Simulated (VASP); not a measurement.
# TaN (C2/m) in VASP: a series of runs

Runs on TaN. Level: PBEsol. Tasks: single point.

All numbers are computed with VASP 6.6.1; they aren't measurements. Logs are shortened: lines on timing, memory, paths and dates and some standing lists are left out, and cuts for length are marked.

### 1 The cell of the first run

The structure is monoclinic, space group C2/m (No. 12). The conventional cell has a = 4.366 Å, b = 4.375 Å, c = 2.609 Å, α = 90.00°, β = 125.90°, γ = 90.00°. Within 2.9 Å of Ta (site symmetry 2/m) lie 6 N at 2.18 to 2.21 Å and 2 Ta at 2.61 Å. N (site symmetry 2/m) has 6 Ta at 2.18 to 2.21 Å and 2 N at 2.61 Å within 2.9 Å.

### 2 Single point, PBEsol (engineering shear strain xz -0.3000, normal strain along z -0.0133)

File INCAR:

```
PREC     = Accurate       # precision mode
ENCUT    = 520            # plane-wave cutoff, eV
EDIFF    = 1E-7           # SCF threshold, eV
ISMEAR   = 0              # smearing method
SIGMA    = 0.15           # smearing width, eV
LREAL    = False          # projectors in reciprocal space
LASPH    = True           # aspherical terms in the spheres
NELM     = 100            # most SCF steps
ALGO     = Normal         # electronic algorithm
ISIF     = 2              # what is computed and relaxed
LWAVE    = False          # write WAVECAR
LCHARG   = False          # write CHGCAR
GGA      = PS             # functional
NBANDS   = 15             # bands
```

File KPOINTS:

```
regular mesh
0
Gamma
  18 18 18
```

File POSCAR:

```
TaN
1.0
   -0.3281165460      2.1874436400      2.1583506396
    1.8593270940      0.0000000000      1.8302340936
    2.1874436400      2.1874436400     -0.3281165460
Ta N
1 1
Direct
    0.5000000000      0.5000000000      0.5000000000
    0.0000000000      0.0000000000      0.0000000000
```

Potentials or basis: VASP PAW PBE potentials, release 64 (Ta_pv, N).

The run is started by

```sh
cat potpaw_PBE.64/Ta_pv/POTCAR potpaw_PBE.64/N/POTCAR > POTCAR
mpirun -np 1 vasp_std > vasp.out
```

OUTCAR:

```text
PREC = Accurate
   ENCUT = 520
   EDIFF = 1E-7
   ISMEAR = 0
   LREAL = False
   LASPH = True
   NELM = 100
   ISIF = 2
   GGA = PS

 ion  position               nearest neighbor table
   1  0.500  0.500  0.500-   2 2.18   2 2.18   2 2.19   2 2.19   2 2.21   2 2.21
   2  0.000  0.000  0.000-   1 2.18   1 2.18   1 2.19   1 2.19   1 2.21   1 2.21

  LATTYP: Found a base centered monoclinic cell.
 ALAT       =     4.3662972648
 B/A-ratio  =     1.0019673455
 C/A-ratio  =     0.5975302831
 COS(beta)  =    -0.5864316076

  Lattice vectors:

 A1 = (   0.3281165460,  -2.1874436400,  -2.1583506396)
 A2 = (   0.3281165460,   2.1874436400,  -2.1583506396)
 A3 = (   1.8593270940,   0.0000000000,   1.8302340936)

Analysis of symmetry for initial positions (statically):
=====================================================================
 Subroutine PRICEL returns:
 Original cell was already a primitive cell.

 Routine SETGRP: Setting up the symmetry group for a
 base centered monoclinic supercell.

 Subroutine GETGRP returns: Found  4 space group operations
 (whereof  4 operations were pure point group operations)
 out of a pool of  4 trial point group operations.

The static configuration has the point symmetry C_2h.

Analysis of symmetry for dynamics (positions and initial velocities):
=====================================================================
 Subroutine PRICEL returns:
 Original cell was already a primitive cell.

 Routine SETGRP: Setting up the symmetry group for a
 base centered monoclinic supercell.

 Subroutine GETGRP returns: Found  4 space group operations
 (whereof  4 operations were pure point group operations)
 out of a pool of  4 trial point group operations.

The dynamic configuration has the point symmetry C_2h.

 Subroutine INISYM returns: Found  4 space group operations
 (whereof  4 operations are pure point group operations),
 and found     1 'primitive' translations

----------------------------------------------------------------------------------------

                                     Primitive cell

  volume of cell :      20.1840

  direct lattice vectors                    reciprocal lattice vectors
    -0.328116546  2.187443640  2.158350640    -0.198351630  0.228577318  0.201504584
     1.859327094  0.000000000  1.830234094     0.269470895 -0.228577318  0.272623849
     2.187443640  2.187443640 -0.328116546     0.198351630  0.228577318 -0.201504584

  length of vectors
[... 92 lines left out ...]
   PSTRESS=    0.0 pullay stress
   NELECT =      16.0000    total number of electrons
   NUPDOWN=      -1.0000    fix difference up-down
   EMIN   =  10.00;   EMAX   =-10.00  energy-range for DOS
   EFERMI =   0.00;   METHOD = LEGACY
   ISMEAR =     0;   SIGMA  =   0.15  broadening in eV -4-tet -1-fermi 0-gaus
   EFERMI_NEDOS =   21; number of points for ismear=-14 and -15
   IALGO  =     38    algorithm
   IMIX   =      4    mixing-type and parameters
     AMIX     =   0.40;   BMIX     =  1.00
     AMIX_MAG =   1.60;   BMIX_MAG =  1.00
  volume/ion in A,a.u.               =      10.09        68.10
  Fermi-wavevector in a.u.,A,eV,Ry     =   1.515115  2.863152 31.233170  2.295573
  Thomas-Fermi vector in A             =   2.624682
   LORBIT       =      0    0 simple, 1 ext, 2 COOP (PROOUT), +10 PAW based schemes
   GGA     = PS    functional components
   LHFCALC =     F    Hartree Fock is set to
   AEXX    =    0.0000 exact exchange contribution
   IVDW    =     0    specifies the selected vdW correction
   LEPSILON=     F    determine dielectric tensor
   LRPA    =     F    only Hartree local field effects (RPA)
 non-spin polarized calculation
 Gauss-broadening in eV      SIGMA  =   0.15
  energy-cutoff  :      520.00
  volume of cell :       20.18
 maximum number of plane-waves:       559
   NGX = 11   NGY =  9   NGZ = 11

 number of electron      16.0000000 magnetization

 Free energy of the ion-electron system (eV)
  ---------------------------------------------------
  ext. energy  EPLUGINS =         0.00000000
  ---------------------------------------------------
  free energy    TOTEN  =       -22.76928180 eV

  energy without entropy =      -22.76186319  energy(sigma->0) =      -22.76557250

 E-fermi :   9.2780     XC(G=0): -13.8783

 val. band max:        9.2654766559   @ k =   0.1667  -0.1667   0.0556
 cond. band min:       9.2787847994   @ k =   0.3889  -0.3333   0.2222
 fundamental gap:      0.0133081435
 Fermi energy:         9.2779840749

 k-point     1 :       0.0000    0.0000    0.0000
  band No.  band energies     occupation
      1     -25.9718      2.00000
      2     -25.9214      2.00000
      3     -25.0824      2.00000
      4      -9.1497      2.00000
      5       5.5485      2.00000
      6       5.6906      2.00000
      7       5.8721      2.00000
      8       5.9186      2.00000
      9       7.8299      2.00000
     10      10.0029      0.00000
     11      10.7652      0.00000
     12      11.3635      0.00000
     13      13.5137      0.00000
     14      20.4151      0.00000
[... 401 lines left out ...]
      2     -25.9161      2.00000
      3     -25.1943      2.00000
      4      -7.4002      2.00000
      5       0.9097      2.00000
      6       2.8436      2.00000
      7       5.7123      2.00000
      8       7.3086      2.00000
      9       9.5698      0.00593
     10      12.4412      0.00000
     11      14.2632      0.00000
     12      15.2967      0.00000
     13      15.9242      0.00000
     14      21.4133      0.00000
     15      22.3532      0.00000

 [... further k-points ...]

------------------------ aborting loop because EDIFF is reached ----------------------------------------

  FORCE on cell =-STRESS in cart. coord.  units (eV):
  Direction    XX          YY          ZZ          XY          YZ          ZX
  --------------------------------------------------------------------------------------
  -------------------------------------------------------------------------------------
  Total        3.0641539     -0.6283545      4.0734109      0.0000000     -0.0000000      4.1044688
  in kB      243.2279181    -49.8778360    323.3412141      0.0000000     -0.0000000    325.8065461
  external PRESSURE =     172.2304321 kB  Pullay stress =       0.0000000 kB

 VOLUME and BASIS-vectors are now :
 -----------------------------------------------------------------------------
  energy-cutoff  :      520.00
  volume of cell :       20.18
      direct lattice vectors                 reciprocal lattice vectors
    -0.328116546  2.187443640  2.158350640    -0.198351630  0.228577318  0.201504584
     1.859327094  0.000000000  1.830234094     0.269470895 -0.228577318  0.272623849
     2.187443640  2.187443640 -0.328116546     0.198351630  0.228577318 -0.201504584

 POSITION                                       TOTAL-FORCE (eV/Angst)
 -----------------------------------------------------------------------------------
      1.85933      2.18744      1.83023         0.000000      0.000000     -0.000000
      0.00000      0.00000      0.00000        -0.000000      0.000000      0.000000
 -----------------------------------------------------------------------------------
    total drift:                               -0.000000     -0.000000      0.000000

  FREE ENERGIE OF THE ION-ELECTRON SYSTEM (eV)
  ---------------------------------------------------
  free  energy   TOTEN  =       -22.7692817976 eV

  energy  without entropy=      -22.7618631946  energy(sigma->0) =      -22.76557250
```

OSZICAR:

```text
N       E                     dE             d eps       ncg     rms          rms(c)
DAV:   1     0.895403877983E+02    0.89540E+02   -0.88005E+03 46555   0.114E+03
DAV:   2    -0.228118392758E+02   -0.11235E+03   -0.10547E+03 57623   0.306E+02
DAV:   3    -0.254671783346E+02   -0.26553E+01   -0.26403E+01 51407   0.441E+01
DAV:   4    -0.254770364758E+02   -0.98581E-02   -0.98552E-02 61183   0.284E+00
DAV:   5    -0.254770984726E+02   -0.61997E-04   -0.61996E-04 52170   0.197E-01    0.262E+01
DAV:   6    -0.228569671042E+02    0.26201E+01   -0.47677E+00 61066   0.247E+01    0.112E+01
DAV:   7    -0.228084880396E+02    0.48479E-01   -0.70847E-01 52310   0.618E+00    0.750E+00
DAV:   8    -0.227765024725E+02    0.31986E-01   -0.14356E-01 58505   0.311E+00    0.150E+00
DAV:   9    -0.227693863233E+02    0.71161E-02   -0.16792E-02 52065   0.108E+00    0.219E-01
DAV:  10    -0.227693595765E+02    0.26747E-04   -0.11755E-03 56608   0.405E-01    0.581E-02
DAV:  11    -0.227692822011E+02    0.77375E-04   -0.13942E-04 54606   0.129E-01    0.136E-02
DAV:  12    -0.227692821946E+02    0.64831E-08   -0.12973E-05 51316   0.336E-02    0.503E-03
DAV:  13    -0.227692819414E+02    0.25324E-06   -0.45263E-07 55607   0.515E-03    0.137E-03
DAV:  14    -0.227692818032E+02    0.13822E-06   -0.47673E-08 26400   0.263E-03    0.369E-04
DAV:  15    -0.227692817976E+02    0.56000E-08   -0.61125E-09 24629   0.949E-04
   1 F= -.22769282E+02 E0= -.22765572E+02  d E =-.741860E-02
```

stdout:

```text
POSCAR found type information on POSCAR TaN
 POSCAR found :  2 types and       2 ions
 scaLAPACK will be used
 -----------------------------------------------------------------------------
|                                                                             |
|                                                                             |
|     You enforced a specific xc type in the INCAR file but a different       |
|     I HOPE YOU KNOW WHAT YOU ARE DOING!                                     |
|                                                                             |
 -----------------------------------------------------------------------------

 LDA part: xc-table for (Slater+PW92), standard interpolation
 POSCAR, INCAR and KPOINTS ok, starting setup
 FFT: planning ... GRIDC
 FFT: planning ... GRID_SOFT
 FFT: planning ... GRID
 WAVECAR not read
 entering main loop
```

Wall time 3.1 min (1 thread of AMD EPYC 9R45 (Zen 5), shared host); peak memory 0.51 GiB.

What came out:

* Free energy: -22.7693 eV
* Pressure: 17.2 GPa
* Band gap on the k mesh: zero (bands 8 and 9 overlap by 3.92 eV)

Caveat: the cell differs from its parent crystal (engineering shear strain xz -0.3000, normal strain along z -0.0133); the stress differs along the axes, from -5 to 32 GPa; the PAW data sets were made with another functional, which shifts forces and pressure a little; spin-orbit coupling is left out, which moves the levels of the heavy elements.

### 3 Single point, PBEsol (engineering shear strain xz -0.2000, normal strain along z -0.0267)

File INCAR:

```
  PREC = Accurate
  ENCUT = 520
  EDIFF = 1E-7
  ISMEAR = 0
  SIGMA = 0.15
  LREAL = F
  LASPH = T
  NELM = 100
  ALGO = Normal
  ISIF = 2
  LWAVE = F
  LCHARG = F
  GGA = PS
  NBANDS = 15
```

File KPOINTS:

```
Automatic mesh
0
Gamma
  18 18 18
```

File POSCAR:

```
TaN
1.0
   -0.2187443640      2.1874436400      2.1290388948
    1.9686992760      0.0000000000      1.9102945308
    2.1874436400      2.1874436400     -0.2187443640
Ta N
1 1
Direct
    0.5000000000      0.5000000000      0.5000000000
    0.0000000000      0.0000000000      0.0000000000
```

Potentials or basis: VASP PAW PBE potentials, release 64 (Ta_pv, N).

The run is started by

```sh
cat potpaw_PBE.64/Ta_pv/POTCAR potpaw_PBE.64/N/POTCAR > POTCAR
mpirun -np 1 vasp_std > vasp.out
```

Run time: 3.3 min. Hardware: 1 thread of AMD EPYC 9R45 (Zen 5), shared host; peak memory 0.51 GiB.

It converged, with:

```yaml
Free_energy: -22.9927 eV
Pressure: 17.6 GPa
Band_gap_on_the_k_mesh: zero (bands 8 and 9 overlap by 4.03 eV)
```

Stress tensor (GPa, compression positive):
```
16.29  0.00  9.04
 0.00  0.23  0.00
 9.04  0.00 36.21
```

Levels at points of the mesh, in eV from the Fermi level:
```
           k point  band 5  band 6  band 7  band 8  band 9  band 10  band 11  band 12
(0.00, 0.00, 0.00)   -3.82   -3.67   -3.39   -2.91   -2.51     0.11     0.35     1.09
(0.50, 0.00, 0.00)  -10.47   -7.64   -5.63   -0.59    3.08     3.34     4.96     7.37
(0.00, 0.50, 0.00)  -10.28   -8.61   -7.30    1.26    1.92     4.35     6.03     8.32
(0.50, 0.50, 0.00)   -6.25   -5.54   -4.30   -4.30    1.55     3.85     4.00     4.93
(0.50, 0.00, 0.50)   -6.46   -5.52   -4.91   -3.06    3.11     4.13     4.51     5.48
(0.00, 0.50, 0.50)   -6.52   -5.47   -4.22   -4.13    1.90     3.61     3.80     4.59
```

Caveat: the cell differs from its parent crystal (engineering shear strain xz -0.2000, normal strain along z -0.0267); the stress differs along the axes, from 0 to 36 GPa; the PAW data sets were made with another functional, which shifts forces and pressure a little; spin-orbit coupling is left out, which moves the levels of the heavy elements.

(Part 1 of 3 ends here.)
